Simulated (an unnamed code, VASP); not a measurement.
Yb: VASP beside the unnamed code

INCAR

```
PREC = Accurate
ENCUT = 600
EDIFF = 1E-6
ISMEAR = -1
SIGMA = 0.05
LREAL = F
LASPH = T
NELM = 80
ALGO = Normal
ISIF = 3
LWAVE = F
LCHARG = F
GGA = PE
IBRION = 2
NSW = 100
EDIFFG = -0.005
```

Contents of KPOINTS:

```
Automatic mesh
0
Gamma
  13 13 13
```

The input POSCAR:

```
Yb
1.0
    0.0000000000      2.3581830289      2.3581830289
    2.3581830289      0.0000000000      2.3581830289
    2.3581830289      2.3581830289      0.0000000000
Yb
1
Direct
    0.0000000000      0.0000000000      0.0000000000
```

Input for the unnamed code:

```yaml
crystal:
  lattice:
    - [0.0, 2.3581830289, 2.3581830289]
    - [2.3581830289, 0.0, 2.3581830289]
    - [2.3581830289, 2.3581830289, 0.0]
  atoms:
    - { symbol: Yb, position: [0.0, 0.0, 0.0] }
kpoints:
  mp_grid: { grid: [13, 13, 13] }
scf:
  occupations: { method: fermi_dirac, width: 0.05 }
hamiltonian:
  xc: pbe
  pseudopotentials: { kind: paw }
output:
  forces: true
  stress: true
relax:
  f_tol: 0.005
  max_steps: 80
  cell: {}
```

Alike in both runs: task relaxation of cell and atoms; functional PBE; k mesh 13 × 13 × 13; occupations fermi-dirac, width 0.05 eV; no spin polarisation.

|  | VASP | unnamed code |
| --- | --- | --- |
| version | VASP 6.6.1 | unnamed code |
| potentials or method | VASP PAW PBE potentials, release 64 (Yb) | PAW with the unnamed code's default frozen-core files, scalar-relativistic |
| plane-wave cutoff (eV) | 600 | 420 |
| valence electrons in the cell | 24 | 24 |

```csv
,VASP,unnamed code,unnamed code less VASP
relaxed volume (Å³/atom),35.11,35.61,+0.500
relaxed cell length with the largest relative difference (Å),3.676,3.693,+0.0174
```

Neither program's run includes spin-orbit coupling. Noted on VASP's run: the volume moved by over 15 %.
